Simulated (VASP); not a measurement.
A run of VASP 6.6.1:

Contents of INCAR:

```
SYSTEM = BH2F3
ALGO = Normal
EDIFF = 1E-7
ENCUT = 520
GGA = PE
ISIF = 2
ISMEAR = -1
IVDW = 12
LASPH = .True.
LCHARG = .True.
LELF = .True.
LREAL = Auto
LVHAR = .True.
LWAVE = .False.
NBANDS = 86
NELM = 100
PREC = Accurate
SIGMA = 0.05
```

File KPOINTS:

```
k-points
0
Gamma
  1 1 1
  0 0 0
```

Contents of POSCAR:

```
BH2F3
1.0
    7.9895700000      0.0000000000      0.0000000000
    0.0000000000      7.9895700000      0.0000000000
    0.0000000000      0.0000000000      7.9895700000
B F H
5 15 10
Direct
    0.1171026726      0.6197580095      0.4706010461
    0.5442470621      0.7217534861      0.2079586261
    0.5110412701      0.2496004165      0.8227601736
    1.0549754242      0.5850252266     -0.0188746078
    0.0030414653      0.0627693355      0.8534001204
    0.1689077134      0.4752821491      0.5276128753
   -0.0357215720      0.6165037668      0.4040267499
    0.2116133910      0.7560982631      0.4693994796
    0.6251149937      0.8497328392      0.1787705721
    0.6543280802      0.5990810519      0.2442559487
    0.3829367538      0.6775208178      0.2456327437
    0.5058970633      0.1041733160      0.9416401634
    0.5233072618      0.4111610512      0.8666423850
    0.4550682953      0.2034527515      0.6799489835
    1.0510077514      0.7495647450      0.0390008474
    0.8951295251      0.5302162695     -0.0655729908
    1.1901015950      0.5103528726      0.0046685867
   -0.0482504065      0.1342750611      0.9954352988
    0.1446385725      0.1265524928      0.7759616600
   -0.0460475345     -0.0783396353      0.7676633411
    0.9879380242      0.9841080308      0.3196041840
    0.9285480946      0.9081214634      0.3087900851
    0.7914067966      0.2594257263      0.4260054045
    0.8275914724      0.2202997158      0.5229442886
    0.3234967589      0.8982961536      1.0268762900
    0.3027321871      0.9947719339      1.0160747074
    0.7229800853      0.8486439195      0.6097825039
    0.6363546474      0.7973270151      0.5818836308
    0.3472402144      0.2251935962      0.1831512835
    0.3895954350      0.3161371638      0.1998355356
```

Potentials or basis: VASP PAW PBE potentials, release 64 (B, F, H).

Command:

```sh
$ cat potpaw_PBE.64/B/POTCAR potpaw_PBE.64/F/POTCAR potpaw_PBE.64/H/POTCAR > POTCAR
$ mpirun -np 1 vasp_gam > vasp.out
```

Hardware: 1 thread of Intel(R) Xeon(R) Platinum 8259CL CPU @ 2.50GHz (Skylake/Cascade Lake) (shared host).

Task: Estimate the wall time of this run.

Result: Run time: 96 s on 1 thread of Intel(R) Xeon(R) Platinum 8259CL CPU @ 2.50GHz (Skylake/Cascade Lake) (shared host), peak memory 0.46 GiB. Counts: scf iterations 19, k points 1.
